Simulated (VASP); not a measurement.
Here is a VASP 6.6.1 calculation.

INCAR

```
  PREC = Accurate
  ENCUT = 520
  EDIFF = 1E-6
  ISMEAR = -1
  SIGMA = 0.03
  LREAL = False
  LASPH = True
  NELM = 150
  ALGO = Normal
  ISIF = 2
  LWAVE = False
  LCHARG = True
  ISPIN = 2
  MAGMOM = 3 1.5 0.6 0.6
  LORBIT = 11
  LMAXMIX = 4
  GGA = PS
  LELF = True
  LVHAR = True
  NBANDS = 31
```

File KPOINTS:

```
Automatic mesh
0
Gamma
  8 8 8
```

File POSCAR:

```
FeNiPt2
1.0
    3.7247744344      0.0000000000      0.0000000000
    0.0000000000      3.7247744344      0.0000000000
    0.0000000000      0.0000000000      3.5140213676
Fe Ni Pt
1 1 2
Direct
    0.0000000000      0.0000000000      0.0000000000
    0.5000000000      0.5000000000      0.0000000000
    0.5000000000      0.0000000000      0.5000000000
    0.0000000000      0.5000000000      0.5000000000
```

Potentials or basis: VASP PAW PBE potentials, release 64 (Fe, Ni, Pt).

Launch:

```bash
$ cat potpaw_PBE.64/Fe/POTCAR potpaw_PBE.64/Ni/POTCAR potpaw_PBE.64/Pt/POTCAR > POTCAR
$ mpirun -np 1 vasp_std > vasp.out
```

(1) Estimate the net moment.

(2) What does it give for the pressure?

(3) Predict the site moments.

## Answers

(1) 4.38 μB per cell.

(2) 22.7 GPa.

(3) Fe +2.94; Ni +0.68; Pt +0.35 μB.

Caveat: the cell stands under pressure; the PAW data sets were made with another functional, which shifts forces and pressure a little.

Cost: the PBEsol single point behind this (4 atoms in its input) took 2.1 min of wall time on one MPI rank of Intel Xeon 6975P-C (Granite Rapids). The host was shared with other jobs, which can slow a run.
